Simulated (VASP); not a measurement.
# BeZn11TeSe11 (an interface model) in VASP: single point with PBEsol

Aim: the single point of BeZn11TeSe11 (an interface model) with PBEsol.

Program: VASP 6.6.1. These are calculated values, not measurements. Logs are shortened: lines on timing, memory, paths and dates and some standing lists are left out, and cuts for length are marked.

### Step 1. The cell of the first run

The cell holds layers of an interface, 24 atoms: a = 3.983 Å, b = 3.983 Å, c = 39.000 Å, α = 90.00°, β = 90.00°, γ = 120.00°.

### Step 2. Single point, PBEsol

INCAR reads:

```
SYSTEM = BeZn11TeSe11
PREC     = Accurate       ! precision mode
ENCUT    = 520            ! plane-wave cutoff, eV
EDIFF    = 1E-6           ! SCF threshold, eV
ISMEAR   = -1             ! smearing method
SIGMA    = 0.05           ! smearing width, eV
LREAL    = .False.        ! projectors in reciprocal space
LASPH    = .True.         ! aspherical terms in the spheres
NELM     = 120            ! most SCF steps
ALGO     = Normal         ! electronic algorithm
ISIF     = 2              ! what is computed and relaxed
LWAVE    = .False.        ! write WAVECAR
LCHARG   = .False.        ! write CHGCAR
GGA      = PS             ! functional
NBANDS   = 121            ! bands
GGA_COMPAT= .False.
```

KPOINTS reads:

```
Automatic mesh
0
Gamma
  6 6 1
  0 0 0
```

POSCAR reads:

```
BeZn11TeSe11
1.0
    2.8166860000     -2.8166860000      0.0000000000
    0.0000000000      2.8166860000     -2.8166860000
   22.5167780000     22.5167780000     22.5167780000
Zn Se Be Te
11 11 1 1
Direct
    0.0000000000      0.0000000000      0.0000000000
    0.0000000000      0.0000000000      0.2501860000
    0.0000000000      0.0000000000      0.5003710000
    0.0000000000      0.0000000000      0.7505570000
    0.3333330000      0.6666670000      0.0833950000
    0.3333330000      0.6666670000      0.3335810000
    0.3333330000      0.6666670000      0.5837660000
    0.3333330000      0.6666670000      0.8339520000
    0.6666670000      0.3333330000      0.1667900000
    0.6666670000      0.3333330000      0.4169760000
    0.6666670000      0.3333330000      0.6671620000
    0.0000000000      0.0000000000      0.0625460000
    0.0000000000      0.0000000000      0.3127320000
    0.0000000000      0.0000000000      0.5629180000
    0.0000000000      0.0000000000      0.8131030000
    0.3333330000      0.6666670000      0.1459420000
    0.3333330000      0.6666670000      0.3961270000
    0.3333330000      0.6666670000      0.6463130000
    0.3333330000      0.6666670000      0.8964980000
    0.6666670000      0.3333330000      0.2293370000
    0.6666670000      0.3333330000      0.4795220000
    0.6666670000      0.3333330000      0.7297080000
    0.6666670000      0.3333330000      0.9173470000
    0.6666670000      0.3333330000      0.9793370000
```

Potentials or basis: VASP PAW PBE potentials, release 64 (Zn, Se, Be, Te).

Command:

```bash
$ cat potpaw_PBE.64/Zn/POTCAR potpaw_PBE.64/Se/POTCAR potpaw_PBE.64/Be/POTCAR potpaw_PBE.64/Te/POTCAR > POTCAR
$ mpirun -np 1 vasp_std > vasp.out
```

OUTCAR:

```text
SYSTEM = BeZn11TeSe11
   PREC = Accurate
   ENCUT = 520
   EDIFF = 1E-6
   ISMEAR = -1
   LREAL = .False.
   LASPH = .True.
   NELM = 120
   ISIF = 2
   GGA = PS

 ion  position               nearest neighbor table
   1  0.000  0.000  0.000-  24 2.44  24 2.44  24 2.44  12 2.44
   2  0.000  0.000  0.250-  13 2.44  20 2.44  20 2.44  20 2.44
   3  0.000  0.000  0.500-  21 2.44  21 2.44  21 2.44  14 2.44
   4  0.000  0.000  0.751-  15 2.44  22 2.44  22 2.44  22 2.44
   5  0.333  0.667  0.083-  12 2.44  12 2.44  12 2.44  16 2.44
   6  0.333  0.667  0.334-  17 2.44  13 2.44  13 2.44  13 2.44
[... 16 lines left out ...]
  23  0.667  0.333  0.917-  24 2.42  19 2.44  19 2.44  19 2.44
  24  0.667  0.333  0.979-  23 2.42   1 2.44   1 2.44   1 2.44

  LATTYP: Found a hexagonal cell.
 ALAT       =     3.9833955421
 C/A-ratio  =     9.7906931677

  Lattice vectors:

 A1 = (   2.8166860000,  -2.8166860000,   0.0000000000)
 A2 = (   0.0000000000,   2.8166860000,  -2.8166860000)
 A3 = (  22.5167780000,  22.5167780000,  22.5167780000)

Analysis of symmetry for initial positions (statically):
=====================================================================
 Subroutine PRICEL returns:
 Original cell was already a primitive cell.

 Routine SETGRP: Setting up the symmetry group for a
 hexagonal supercell.

 Subroutine GETGRP returns: Found  6 space group operations
 (whereof  6 operations were pure point group operations)
 out of a pool of 24 trial point group operations.

The static configuration has the point symmetry C_3v.

Analysis of symmetry for dynamics (positions and initial velocities):
=====================================================================
 Subroutine PRICEL returns:
 Original cell was already a primitive cell.

 Routine SETGRP: Setting up the symmetry group for a
 hexagonal supercell.

 Subroutine GETGRP returns: Found  6 space group operations
 (whereof  6 operations were pure point group operations)
 out of a pool of 24 trial point group operations.

The dynamic configuration has the point symmetry C_3v.

 Subroutine INISYM returns: Found  6 space group operations
 (whereof  6 operations are pure point group operations),
 and found     1 'primitive' translations

----------------------------------------------------------------------------------------

                                     Primitive cell

  volume of cell :     535.9254

  direct lattice vectors                    reciprocal lattice vectors
     2.816686000 -2.816686000  0.000000000     0.236684766 -0.118342383 -0.118342383
     0.000000000  2.816686000 -2.816686000     0.118342383  0.118342383 -0.236684766
    22.516778000 22.516778000 22.516778000     0.014803776  0.014803776  0.014803776

  length of vectors
     3.983395542  3.983395542 39.000203519     0.289878453  0.289878453  0.025640892

  position of ions in fractional coordinates (direct lattice)
     0.000000000  0.000000000  0.000000000
     0.000000000  0.000000000  0.250186000
     0.000000000  0.000000000  0.500371000
     0.000000000  0.000000000  0.750557000
     0.333333000  0.666667000  0.083395000
     0.333333000  0.666667000  0.333581000
[... 16 lines left out ...]
     0.666667000  0.333333000  0.917347000
     0.666667000  0.333333000  0.979337000

  ion indices of the primitive-cell ions
   primitive index   ion index
                 1           1
                 2           2
                 3           3
                 4           4
                 5           5
                 6           6
[... 16 lines left out ...]
                23          23
                24          24

----------------------------------------------------------------------------------------

 KPOINTS: Automatic mesh

Automatic generation of k-mesh.
 Grid dimensions read from file:
 generate k-points for:    6    6    1

 Generating k-lattice:

  Cartesian coordinates                     Fractional coordinates (reciprocal lattice)
     0.039447461 -0.019723730 -0.019723730     0.166666667  0.000000000  0.000000000
     0.019723730  0.019723730 -0.039447461     0.000000000  0.166666667  0.000000000
     0.014803776  0.014803776  0.014803776     0.000000000  0.000000000  1.000000000

  Length of vectors
     0.048313076  0.048313076  0.025640892

  Shift w.r.t. Gamma in fractional coordinates (k-lattice)
     0.000000000  0.000000000  0.000000000

 Subroutine IBZKPT returns following result:
 ===========================================

 Found      7 irreducible k-points:

 Following reciprocal coordinates:
            Coordinates               Weight
  0.000000  0.000000  0.000000      1.000000
  0.166667  0.000000  0.000000      6.000000
  0.333333  0.000000  0.000000      6.000000
  0.500000  0.000000  0.000000      3.000000
  0.166667  0.166667  0.000000      6.000000
  0.333333  0.166667  0.000000     12.000000
  0.333333  0.333333  0.000000      2.000000
   k-points           NKPTS =      7   k-points in BZ     NKDIM =      7   number of bands    NBANDS=    121
   number of dos      NEDOS =    301   number of ions     NIONS =     24
   total plane-waves  NPLWV = 264600
   dimension x,y,z NGX =    30 NGY =   30 NGZ =  294
   dimension x,y,z NGXF=    60 NGYF=   60 NGZF=  588
   ions per type =              11  11   1   1
   NGX,Y,Z   is equivalent  to a cutoff of  12.52, 12.52, 12.53 a.u.
   NGXF,Y,Z  is equivalent  to a cutoff of  25.04, 25.04, 25.06 a.u.
 SYSTEM =  BeZn11TeSe11
   PREC   = accura    normal or accurate (medium, high low for compatibility)
   ISTART =      0    job   : 0-new  1-cont  2-samecut
   ICHARG =      2    charge: 1-file 2-atom 10-const
   ISPIN  =      1    spin polarized calculation?
   LNONCOLLINEAR =      F non collinear calculations
   LSORBIT =      F    spin-orbit coupling
   LASPH  =      T    aspherical Exc in radial PAW
   ENCUT  =  520.0 eV  38.22 Ry    6.18 a.u.   7.41  7.41 72.51*2*pi/ulx,y,z
   NELM   =    120;   NELMIN=  2; NELMDL= -5     # of ELM steps
   EDIFF  = 0.1E-05   stopping-criterion for ELM
   LREAL  =      F    real-space projection
   EDIFFG = 0.1E-04   stopping-criterion for IOM
   NSW    =      0    number of steps for IOM
   IBRION =     -1    ionic relax: 0-MD 1-quasi-New 2-CG
   NFREE  =      0    steps in history (QN), initial steepest desc. (CG)
   ISIF   =      2    stress and relaxation
   ISYM   =      2    0-nonsym 1-usesym 2-fastsym
   POTIM  = 0.5000    time-step for ionic-motion
   TEBEG  =    0.0;   TEEND  =   0.0 temperature during run
   PSTRESS=    0.0 pullay stress
   NELECT =     206.0000    total number of electrons
   NUPDOWN=      -1.0000    fix difference up-down
   EMIN   =  10.00;   EMAX   =-10.00  energy-range for DOS
   EFERMI =   0.00;   METHOD = LEGACY
   ISMEAR =    -1;   SIGMA  =   0.05  broadening in eV -4-tet -1-fermi 0-gaus
   EFERMI_NEDOS =   21; number of points for ismear=-14 and -15
   IALGO  =     38    algorithm
   IMIX   =      4    mixing-type and parameters
     AMIX     =   0.40;   BMIX     =  1.00
     AMIX_MAG =   1.60;   BMIX_MAG =  1.00
  volume/ion in A,a.u.               =      22.33       150.69
  Fermi-wavevector in a.u.,A,eV,Ry     =   1.190316  2.249372 19.277460  1.416853
  Thomas-Fermi vector in A             =   2.326404
   LORBIT       =      0    0 simple, 1 ext, 2 COOP (PROOUT), +10 PAW based schemes
   GGA     = PS    functional components
   LHFCALC =     F    Hartree Fock is set to
   AEXX    =    0.0000 exact exchange contribution
   IVDW    =     0    specifies the selected vdW correction
   LEPSILON=     F    determine dielectric tensor
   LRPA    =     F    only Hartree local field effects (RPA)
 non-spin polarized calculation
  energy-cutoff  :      520.00
  volume of cell :      535.93
 maximum number of plane-waves:     14539
 NGX is ok and might be reduce to    30

 number of electron     205.9999963 magnetization

 Free energy of the ion-electron system (eV)
  ---------------------------------------------------
  ext. energy  EPLUGINS =         0.00000000
  ---------------------------------------------------
  free energy    TOTEN  =       -82.17172273 eV

  energy without entropy =      -82.17172080  energy(sigma->0) =      -82.17172176

 E-fermi :   2.7552     XC(G=0):  -9.5756

 val. band max:        2.1986987999   @ k =   0.0000   0.0000   0.0000
 cond. band min:       3.2767191844   @ k =   0.0000   0.0000   0.0000
 fundamental gap:      1.0780203844
 Fermi energy:         2.7552316597

 k-point     1 :       0.0000    0.0000    0.0000
  band No.  band energies     occupation
      1     -11.4774      2.00000
      2     -11.4308      2.00000
      3     -11.3768      2.00000
      4     -11.2882      2.00000
      5     -11.2017      2.00000
      6     -11.0740      2.00000
[... 107 lines left out ...]
    114       4.7910      0.00000
    115       5.2714      0.00000

 k-point     2 :       0.1667    0.0000    0.0000
  band No.  band energies     occupation
      1     -11.3148      2.00000
      2     -11.2705      2.00000
      3     -11.2196      2.00000
      4     -11.1387      2.00000
      5     -11.0570      2.00000
      6     -10.9424      2.00000
[... 107 lines left out ...]
    114       5.7002      0.00000
    115       5.9273      0.00000

 k-point     3 :       0.3333    0.0000    0.0000
  band No.  band energies     occupation
      1     -10.9287      2.00000
      2     -10.8912      2.00000
      3     -10.8513      2.00000
      4     -10.7970      2.00000
      5     -10.7317      2.00000
      6     -10.6591      2.00000
[... 107 lines left out ...]
    114       5.7275      0.00000
    115       5.7643      0.00000

 k-point     4 :       0.5000    0.0000    0.0000
  band No.  band energies     occupation
      1     -10.6686      2.00000
      2     -10.6352      2.00000
      3     -10.6108      2.00000
      4     -10.5824      2.00000
      5     -10.5473      2.00000
      6     -10.5075      2.00000
[... 107 lines left out ...]
    114       5.5279      0.00000
    115       5.5491      0.00000

 k-point     5 :       0.1667    0.1667    0.0000
  band No.  band energies     occupation
      1     -11.0375      2.00000
      2     -10.9976      2.00000
      3     -10.9544      2.00000
      4     -10.8898      2.00000
      5     -10.8205      2.00000
      6     -10.7316      2.00000
[... 107 lines left out ...]
    114       6.6822      0.00000
    115       6.7014      0.00000

 k-point     6 :       0.3333    0.1667    0.0000
  band No.  band energies     occupation
      1     -10.6820      2.00000
      2     -10.6483      2.00000
      3     -10.6215      2.00000
      4     -10.5899      2.00000
      5     -10.5501      2.00000
      6     -10.5080      2.00000
[... 107 lines left out ...]
    114       6.4862      0.00000
    115       6.5055      0.00000

 k-point     7 :       0.3333    0.3333    0.0000
  band No.  band energies     occupation
      1     -10.5209      2.00000
      2     -10.4699      2.00000
      3     -10.4574      2.00000
      4     -10.4482      2.00000
      5     -10.4400      2.00000
      6     -10.4322      2.00000
[... 107 lines left out ...]
    114       6.6955      0.00000
    115       6.8199      0.00000
 [bands above 115 left out]

------------------------ aborting loop because EDIFF is reached ----------------------------------------

  FORCE on cell =-STRESS in cart. coord.  units (eV):
  Direction    XX          YY          ZZ          XY          YZ          ZX
  --------------------------------------------------------------------------------------
  -------------------------------------------------------------------------------------
  Total        2.3335942      2.3335942      2.3335942     -0.5242980     -0.5242980     -0.5242980
  in kB        6.9764028      6.9764028      6.9764028     -1.5674166     -1.5674166     -1.5674166
  external PRESSURE =       6.9764028 kB  Pullay stress =       0.0000000 kB

 VOLUME and BASIS-vectors are now :
 -----------------------------------------------------------------------------
  energy-cutoff  :      520.00
  volume of cell :      535.93
      direct lattice vectors                 reciprocal lattice vectors
     2.816686000 -2.816686000  0.000000000     0.236684766 -0.118342383 -0.118342383
     0.000000000  2.816686000 -2.816686000     0.118342383  0.118342383 -0.236684766
    22.516778000 22.516778000 22.516778000     0.014803776  0.014803776  0.014803776

 POSITION                                       TOTAL-FORCE (eV/Angst)
 -----------------------------------------------------------------------------------
      0.00000      0.00000      0.00000         0.625717      0.625717      0.625717
      5.63338      5.63338      5.63338         0.003492      0.003492      0.003492
     11.26674     11.26674     11.26674         0.003033      0.003033      0.003033
     16.90013     16.90013     16.90013         0.003200      0.003200      0.003200
      2.81668      2.81668     -0.00000         0.019519      0.019519      0.019519
      8.45006      8.45007      5.63338         0.003173      0.003173      0.003173
[... 16 lines left out ...]
     22.53349     19.71680     19.71680        -0.468056     -0.468056     -0.468056
     23.92931     21.11262     21.11262        -0.769404     -0.769404     -0.769404
 -----------------------------------------------------------------------------------
    total drift:                               -0.003658     -0.005002     -0.003649

  FREE ENERGIE OF THE ION-ELECTRON SYSTEM (eV)
  ---------------------------------------------------
  free  energy   TOTEN  =       -82.1717227327 eV

  energy  without entropy=      -82.1717207954  energy(sigma->0) =      -82.17172176
```

Run time: 32 min. Hardware: 1 thread of Intel Xeon 8259CL, shared host; peak memory 0.82 GiB.

What came out:

- Free energy: -82.1717 eV
- Pressure: 0.7 GPa
- Largest force: 1.333 eV/Å
- Band gap on the k mesh: 1.08 eV

Forces on the atoms (eV/Å):
```
Zn   0.626  0.626  0.626
Zn   0.003  0.003  0.003
Zn   0.003  0.003  0.003
Zn   0.003  0.003  0.003
Zn   0.020  0.020  0.020
Zn   0.003  0.003  0.003
Zn   0.003  0.003  0.003
Zn   0.000  0.000  0.000
Zn   0.005  0.005  0.005
Zn   0.003  0.003  0.003
Zn   0.003  0.003  0.003
Se   0.070  0.070  0.070
Se  -0.003 -0.003 -0.003
Se  -0.003 -0.003 -0.003
Se  -0.001 -0.001 -0.001
Se  -0.003 -0.003 -0.003
Se  -0.003 -0.003 -0.003
Se  -0.003 -0.003 -0.003
Se   0.521  0.521  0.521
Se  -0.004 -0.004 -0.004
Se  -0.003 -0.003 -0.003
Se  -0.003 -0.003 -0.003
Be  -0.468 -0.468 -0.468
Te  -0.769 -0.769 -0.769
```

Caveat: the PAW data sets were made with another functional, which shifts forces and pressure a little; spin-orbit coupling is left out, which moves the levels of the heavy elements.
